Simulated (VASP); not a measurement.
**Mo: single point with PBEsol**

The system is Mo.

```
CELL_PARAMETERS angstrom
-1.45318 1.57100 1.57100
1.45318 -1.57100 1.57100
1.45318 1.57100 -1.57100
ATOMIC_POSITIONS crystal
Mo 0.00000 0.00000 0.00000
```

This cell differs from its parent crystal: strain -0.0750 x Voigt [1, 0, 0, 0, 0, 0].

| Quantity | Value |
| --- | --- |
| Program | VASP 6.6.1 |
| Task | single point |
| Functional | PBEsol |
| Potentials or basis | VASP PAW PBE potentials, release 64 (Mo_sv) |
| Cutoff | 520 eV |
| k mesh | 22 × 22 × 22 |
| Occupations | gaussian, width 0.15 eV |
| Spin | no spin polarisation |
| Dipole correction | no |
| Further INCAR settings | ALGO = Fast; EDIFF = 1e-07; NBANDS = 13 |

```
Pressure               : 22.9 GPa
Band gap on the k mesh : zero (bands 7 and 8 overlap by 5.84 eV)
```

Stress tensor (GPa, compression positive):
```
41.77  0.00  0.00
 0.00 13.45  0.00
 0.00  0.00 13.45
```

Levels at points of the mesh, in eV from the Fermi level:
```
           k point  band 5  band 6  band 7  band 8  band 9  band 10
(0.00, 0.00, 0.00)   -7.54   -2.17   -1.12   -1.12    1.05     2.43
(0.50, 0.00, 0.00)   -5.77   -3.06    1.00    1.53    2.18     5.28
(0.00, 0.50, 0.00)   -5.93   -4.16    1.87    2.25    3.31     5.42
(0.50, 0.50, 0.50)   -6.27   -6.04    4.45    4.45    4.76     9.06
```

Wall time 70 s on 1 thread of AMD EPYC 9R45 96-Core Processor (Zen 5), with other jobs on the host, peak memory 0.22 GiB.

Caveat: the cell differs from its parent crystal (strain -0.0750 x Voigt [1, 0, 0, 0, 0, 0]); the stress differs along the axes, from 13 to 42 GPa; the PAW data sets were made with another functional, which shifts forces and pressure a little.
